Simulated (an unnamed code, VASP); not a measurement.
## One calculation of Ir, two programs

INCAR

```
SYSTEM = Ir
ALGO = Normal
EDIFF = 1E-7
ENCUT = 520
GGA = CA
ISIF = 2
ISMEAR = 0
LASPH = .True.
LCHARG = .False.
LREAL = .False.
LWAVE = .False.
NBANDS = 10
NELM = 80
PREC = Accurate
SIGMA = 0.15
```

KPOINTS

```
k-points
0
Gamma
  22 22 22
  0 0 0
```

POSCAR

```
Ir
1.0
    0.0000000000      1.8402976836      1.9880735875
    1.8402976836      0.0000000000      1.9880735875
    1.8402976836      1.8402976836      0.0000000000
Ir
1
Direct
    0.0000000000      0.0000000000      0.0000000000
```

Input for the unnamed code:

```yaml
crystal:
  lattice:
    - [0.0, 1.8402976836, 1.9880735875]
    - [1.8402976836, 0.0, 1.9880735875]
    - [1.8402976836, 1.8402976836, 0.0]
  atoms:
    - { symbol: Ir, position: [0.0, 0.0, 0.0] }
basis:
  ecutwfc: 420
kpoints:
  mp_grid: { grid: [22, 22, 22] }
hamiltonian:
  xc: lda
  pseudopotentials: { kind: paw, paw: { folder: soft_1 } }
scf:
  occupations: { method: gaussian, width: 0.15 }
output:
  forces: true
  stress: true
  eigenvalues: true
```

Alike in both runs: task single point; functional LDA; k mesh 22 × 22 × 22; occupations gaussian, width 0.15 eV; no spin polarisation.

```csv
,VASP,unnamed code
version,VASP 6.6.1,unnamed code
potentials or method,"VASP PAW LDA potentials, release 64 (Ir), cutoff 520 eV","scalar-relativistic, plane waves, PAW"
valence electrons in the cell,9,17
```

The unnamed code gave:

| Property | Result |
| --- | --- |
| gap on the k mesh at the Fermi level (eV) | none |
| pressure (GPa) | 13.6 |
| traceless stress, the component that is largest in VASP (GPa) | -22.51 |

Question: Estimate VASP's values.

Answer: gap on the k mesh at the Fermi level (eV): none; pressure (GPa): 16.5; traceless stress, the component that is largest in VASP (GPa): -22.46.

LDA's correlation is that of Perdew and Zunger in VASP and of Perdew and Wang (1992) in the unnamed code. A gap of «none» marks a metal or a gap that the smearing closes. VASP's potentials hold 9 valence electrons a cell and the unnamed code's 17, so a difference there can come from the potentials and not from the codes.

Neither program's run includes spin-orbit coupling.

Cost of the runs:

- unnamed code: 8.8 s of wall time on 1 thread of an Intel Xeon Platinum 8223CL (Skylake/Cascade Lake), started by `dft run input.yaml --threads 1 --pin off --max-ram 2048MiB --backend cpu --events-out ev --progress --plain --runs-dir out`.

Each run was timed once on a host shared with other jobs, which can slow it. A run may also have computed things that aren't shown. The unnamed code was a development build. These times show the scale of the cost.
